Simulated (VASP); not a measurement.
# Si4B (Pm-3m) in VASP: further runs, part 2 of 2

VASP 6.6.1. The steps go on from the part before.

## 3. Single point, PBE

This run uses another cell than the first one, of 14.22 Å³/atom.

Contents of INCAR:

```
SYSTEM = Si4B
PREC = Accurate
ENCUT = 500
EDIFF = 1E-6
ISMEAR = 0
SIGMA = 0.1
LREAL = .FALSE.
LASPH = .TRUE.
NELM = 120
ALGO = Normal
ISIF = 2
LWAVE = .FALSE.
LCHARG = .FALSE.
GGA = PE
NBANDS = 18
GGA_COMPAT = .FALSE.
```

Contents of KPOINTS:

```
Automatic mesh
0
G
  4 4 4
  0 0 0
```

Contents of POSCAR:

```
Si4B
1.0
    4.1428577100      0.0000000000      0.0000000000
    0.0000000000      4.1428577100      0.0000000000
    0.0000000000      0.0000000000      4.1428577100
Si B
4 1
Direct
    0.5000000000      0.0000000000      0.0000000000
    0.0000000000      0.5000000000      0.0000000000
    0.0000000000      0.0000000000      0.5000000000
    0.5000000000      0.5000000000      0.5000000000
    0.0000000000      0.0000000000      0.0000000000
```

Potentials or basis: VASP PAW PBE potentials, release 64 (Si, B).

The run is started by

```bash
$ cat potpaw_PBE.64/Si/POTCAR potpaw_PBE.64/B/POTCAR > POTCAR
$ mpirun -np 1 vasp_std > vasp.out
```

OUTCAR:

```text
SYSTEM = Si4B
   PREC = Accurate
   ENCUT = 500
   EDIFF = 1E-6
   ISMEAR = 0
   LREAL = .FALSE.
   LASPH = .TRUE.
   NELM = 120
   ISIF = 2
   GGA = PE

 ion  position               nearest neighbor table
   1  0.500  0.000  0.000-   5 2.07   5 2.07   4 2.93   2 2.93   3 2.93   4 2.93   2 2.93   4 2.93
                             4 2.93   2 2.93   3 2.93   3 2.93   3 2.93   2 2.93
   2  0.000  0.500  0.000-   5 2.07   5 2.07   4 2.93   1 2.93   3 2.93   4 2.93   1 2.93   3 2.93
                             3 2.93   3 2.93   1 2.93   4 2.93   4 2.93   1 2.93
   3  0.000  0.000  0.500-   5 2.07   5 2.07   4 2.93   1 2.93   1 2.93   2 2.93   2 2.93   2 2.93
                             4 2.93   2 2.93   1 2.93   4 2.93   1 2.93   4 2.93
   4  0.500  0.500  0.500-   1 2.93   2 2.93   3 2.93   1 2.93   2 2.93   1 2.93   3 2.93   1 2.93
                             2 2.93   3 2.93   2 2.93   3 2.93
   5  0.000  0.000  0.000-   1 2.07   2 2.07   3 2.07   3 2.07   2 2.07   1 2.07

  LATTYP: Found a simple cubic cell.
 ALAT       =     4.1428577100

  Lattice vectors:

 A1 = (   4.1428577100,   0.0000000000,   0.0000000000)
 A2 = (   0.0000000000,   4.1428577100,   0.0000000000)
 A3 = (   0.0000000000,   0.0000000000,   4.1428577100)

Analysis of symmetry for initial positions (statically):
[... 173 lines left out ...]
      1      -5.5224      2.00000
      2       1.8812      2.00000
      3       2.2460      2.00000
      4       2.2460      2.00000
      5       2.2460      2.00000
      6       3.5927      2.00000
[... 187 lines left out ...]
      5       1.5876      2.00000
      6       2.6895      2.00000
[... 10 lines left out ...]
     17      15.2883      0.00000
     18      15.2883      0.00000

------------------------ aborting loop because EDIFF is reached ----------------------------------------

  FORCE on cell =-STRESS in cart. coord.  units (eV):
  Direction    XX          YY          ZZ          XY          YZ          ZX
  --------------------------------------------------------------------------------------
  -------------------------------------------------------------------------------------
  Total        0.5336602      0.5336602      0.5336602     -0.0000000     -0.0000000      0.0000000
  in kB       12.0247294     12.0247294     12.0247294     -0.0000000     -0.0000000      0.0000000
  external PRESSURE =      12.0247294 kB  Pullay stress =       0.0000000 kB

 VOLUME and BASIS-vectors are now :
 -----------------------------------------------------------------------------
  energy-cutoff  :      500.00
  volume of cell :       71.10
      direct lattice vectors                 reciprocal lattice vectors
     4.142857710  0.000000000  0.000000000     0.241379277  0.000000000  0.000000000
     0.000000000  4.142857710  0.000000000     0.000000000  0.241379277  0.000000000
     0.000000000  0.000000000  4.142857710     0.000000000  0.000000000  0.241379277

 POSITION                                       TOTAL-FORCE (eV/Angst)
 -----------------------------------------------------------------------------------
      2.07143      0.00000      0.00000         0.000000      0.000000      0.000000
      0.00000      2.07143      0.00000         0.000000      0.000000      0.000000
      0.00000      0.00000      2.07143         0.000000      0.000000      0.000000
      2.07143      2.07143      2.07143         0.000000      0.000000      0.000000
      0.00000      0.00000      0.00000         0.000000      0.000000      0.000000
 -----------------------------------------------------------------------------------
    total drift:                               -0.000000     -0.000000      0.000000

  FREE ENERGIE OF THE ION-ELECTRON SYSTEM (eV)
  ---------------------------------------------------
  free  energy   TOTEN  =       -24.3592138690 eV

  energy  without entropy=      -24.3470290494  energy(sigma->0) =      -24.35312146
```

It took 9.5 s on 1 thread of Intel Xeon 8481C, shared host; peak memory 0.16 GiB.

Results:

```
Free energy            : -24.3592 eV
Pressure               : 1.2 GPa
Band gap on the k mesh : zero (an odd number of electrons rules out a gap without spin polarisation)
```

Caveat: the k points lie up to 0.38 Å⁻¹ apart, too coarse for converged energies and pressures of a metal; an odd number of electrons without spin polarisation forces a metal; a magnetic or distorted state may lie lower.

## 4. Relaxation of cell and atoms, PBE

This run uses another cell than the first one, of 14.22 Å³/atom.

Contents of INCAR:

```
SYSTEM = Si4B
PREC = Accurate
ENCUT = 500
EDIFF = 1E-7
ISMEAR = 0
SIGMA = 0.1
LREAL = .FALSE.
LASPH = .TRUE.
NELM = 120
ALGO = Normal
ISIF = 3
LWAVE = .FALSE.
LCHARG = .FALSE.
GGA = PE
IBRION = 2
NSW = 90
EDIFFG = -0.04
GGA_COMPAT = .FALSE.
NELMIN = 4
```

Contents of KPOINTS:

```
regular mesh
0
G
  4 4 4
  0 0 0
```

POSCAR is that of step 3.

The run is started by

```bash
$ cat potpaw_PBE.64/Si/POTCAR potpaw_PBE.64/B/POTCAR > POTCAR
$ mpirun -np 1 vasp_std > vasp.out
```

Wall time 9.7 s (1 thread of Intel Xeon 8481C, shared host); peak memory 0.16 GiB.

Results (log left out):

```yaml
Free_energy: -24.3620 eV
Relaxed_volume: 14.44 Å³/atom
Relaxed_cell: a = 4.164 Å, b = 4.164 Å, c = 4.164 Å, α = 90.00°, β = 90.00°, γ = 90.00°
Space_group_after_relaxing_to_0.1_Å: Pm-3m (No. 221)
Energy_gained_by_relaxing: 0.6 meV/atom
Ionic_steps: 2
Pressure_after_relaxing: -0.4 GPa
Band_gap_on_the_k_mesh: zero (an odd number of electrons rules out a gap without spin polarisation)
```

The path:
| step | energy change (eV) | largest force (eV/Å) | pressure (GPa) | volume (Å³) |
| --- | --- | --- | --- | --- |
| 1 | 0.0000 | 0.0000 | 1.20 | 71.10 |
| 2 | -0.0028 | 0.0000 | -0.38 | 72.21 |

Final structure:
```
CELL_PARAMETERS angstrom
4.16418 0.00000 0.00000
0.00000 4.16418 0.00000
0.00000 0.00000 4.16418
ATOMIC_POSITIONS crystal
Si 0.50000 0.00000 0.00000
Si 0.00000 0.50000 0.00000
Si 0.00000 0.00000 0.50000
Si 0.50000 0.50000 0.50000
B 0.00000 0.00000 0.00000
```

Levels at points of the mesh, in eV from the Fermi level:
```tsv
k point	band 7	band 8	band 9	band 10	band 11	band 12
(0.00, 0.00, 0.00)	-4.86	0.07	0.07	0.07	2.22	2.53
(0.50, 0.00, 0.00)	-3.74	-2.42	-2.42	-0.84	2.43	2.43
(0.50, 0.50, 0.00)	-1.26	-1.26	-0.67	-0.67	-0.34	-0.23
(0.50, 0.50, 0.50)	-5.66	-5.66	3.75	3.75	3.75	5.23
```

Caveat: the k points lie up to 0.38 Å⁻¹ apart in the final cell, too coarse for converged energies and pressures of a metal; an odd number of electrons without spin polarisation forces a metal; a magnetic or distorted state may lie lower.

## 5. Summary

| task | cell | k mesh | gap on the mesh (eV) | pressure (GPa) | relaxed volume (Å³/atom) |
| --- | --- | --- | --- | --- | --- |
| relaxation of cell and atoms | relaxed from a = 4.155 Å, 5 atoms | 10 × 10 × 10 | none | 0.0 | 14.05 |
| single point | a = 4.143 Å, 5 atoms | 4 × 4 × 4 | none | 1.2 | - |
| relaxation of cell and atoms | relaxed from a = 4.143 Å, 5 atoms | 4 × 4 × 4 | none | -0.4 | 14.44 |

Alike in all rows: level PBE; potentials or basis VASP PAW PBE potentials, release 64 (Si, B); no spin polarisation; cutoff (eV) 500; smearing gaussian 0.1 eV.

Caveats: some runs use coarse meshes; an odd number of electrons without spin polarisation forces a metal; a magnetic or distorted state may lie lower.

Total energies depend on the potentials used, so only differences within one code and one set of settings carry meaning.
